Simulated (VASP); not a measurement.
CdSe, 4 atoms in the cell. Symmetry: P6_3mc, No. 186, hexagonal system. Conventional cell: a = 4.514 Å, b = 4.514 Å, c = 7.360 Å, α = 90.00°, β = 90.00°, γ = 120.00°. Within 3.6 Å of Cd (site symmetry 3m) lie 4 Se at 2.76 to 2.77 Å. Se (site symmetry 3m) has 4 Cd at 2.76 to 2.77 Å within 3.6 Å.  This cell differs from its parent crystal: strain +4.0%.

* Program: VASP 6.6.1
* Task: single point
* Functional: r2SCAN
* Potentials or basis: VASP PAW PBE potentials, release 64 (Cd, Se)
* Cutoff: 550 eV
* k mesh: 12 × 12 × 4
* Occupations: fermi-dirac, width 0.02 eV
* Spin: non-collinear spin, zero start, spin-orbit coupling
* Starting moments: [[0.0, 0.0, 0.0], [0.0, 0.0, 0.0], [0.0, 0.0, 0.0], [0.0, 0.0, 0.0]] μB
* Dipole correction: no
* Further INCAR settings: ALGO = Normal; EDIFF = 1e-06; NBANDS = 50

Potentials or basis: VASP PAW PBE potentials, release 64 (Cd, Se).

Run with:

```sh
$ cat potpaw_PBE.64/Cd/POTCAR potpaw_PBE.64/Se/POTCAR > POTCAR
$ cp INCAR.step1 INCAR
$ mpirun -np 4 vasp_ncl > vasp.out
$ cp INCAR.step2 INCAR
$ mpirun -np 4 vasp_ncl > vasp.out
```

Hardware: 4 MPI ranks on Oxide Virtual Turin-like Processor (shared host).

Task: Estimate the wall time of this run.

Result: Run time: 39 min on 4 MPI ranks on Oxide Virtual Turin-like Processor, on a shared host, peak memory 1.2 GiB a rank. Counts: k points 76.
